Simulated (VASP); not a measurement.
Here is a VASP 6.6.1 calculation.

INCAR

```
  ALGO = Normal
  EDIFF = 1E-6
  ENCUT = 500
  GGA = PE
  GGA_COMPAT = False
  ISIF = 2
  ISMEAR = 0
  ISYM = 0
  LASPH = True
  LCHARG = False
  LREAL = False
  LWAVE = False
  NBANDS = 10
  NELM = 120
  PREC = Accurate
  SIGMA = 0.1
```

File KPOINTS:

```
k-points
0
Gamma
  9 3 5
```

POSCAR

```
Na
1.0
   -2.1040267987      2.1040267987      2.1040267987
    2.1040267987     -2.1040267987      2.1040267987
    2.1040267987      2.1040267987     -2.1040267987
Na
1
Direct
    0.0000000000      0.0000000000      0.0000000000
```

Potentials or basis: VASP PAW PBE potentials, release 64 (Na_pv).

Launch:

```sh
$ cat potpaw_PBE.64/Na_pv/POTCAR > POTCAR
$ mpirun -np 1 vasp_std > vasp.out
```

Problem. Estimate the band gap on the k mesh.

Solution. Zero (an odd number of electrons rules out a gap without spin polarisation).

Problem. What does it give for the pressure?

Solution. -0.2 GPa.

Caveat: the k points lie up to 0.60 Å⁻¹ apart, too coarse for converged energies and pressures of a metal.

Run time: the PBE single point behind this took 11 s of wall time on one MPI rank of Intel Xeon (Emerald Rapids). The host was shared with other jobs, which can slow a run.
